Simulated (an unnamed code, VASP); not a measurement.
## Mo: VASP beside the unnamed code

```
Mo
1.0
     3.09694    0.00000    0.00000
     0.00000    4.37973    0.00000
     0.00000    0.00000   28.23450
Mo
6
Direct
  0.55445 0.10312 0.55560
  0.01728 0.59009 0.56406
  0.00005 0.08827 0.64022
  0.50226 0.58827 0.64135
  0.52753 0.08717 0.71842
  0.02384 0.58839 0.71869
```

Alike in both runs: task single point; functional PBE; k mesh 11 × 8 × 1; occupations gaussian, width 0.1 eV; no spin polarisation.

```csv
,VASP,unnamed code
version,VASP 6.6.1,unnamed code
potentials or method,"VASP PAW PBE potentials, release 64 (Mo_sv)","scalar-relativistic, plane waves, PAW"
plane-wave cutoff (eV),520,420
valence electrons in the cell,84,84
```

The unnamed code gave:

```
gap on the k mesh at the Fermi level (eV)  : none
rms of the force components (eV/Å)         : 0.348
work function, face that differs most (eV) : 4.63
```

Question: Which values does VASP return?

Answer: gap on the k mesh at the Fermi level (eV): none; rms of the force components (eV/Å): 0.347; work function, face that differs most (eV): 4.63.

Atom by atom the forces differ by 0.012 eV/Å (rms over components). A gap of «none» marks a metal or a gap that the smearing closes. The unnamed code's warnings: xc potential rough in thin density.

Time and hardware:

- unnamed code: 7.8 s of wall time on 4 threads of an AMD EPYC 9R45 (Zen 5), started by `dft run input.yaml --threads 4 --pin off --max-ram 10240MiB --backend cpu --events-out ev --progress --plain --runs-dir out`.

Each run was timed once on a host shared with other jobs, which can slow it. A time includes anything else that the run computed. The unnamed code was a development build.
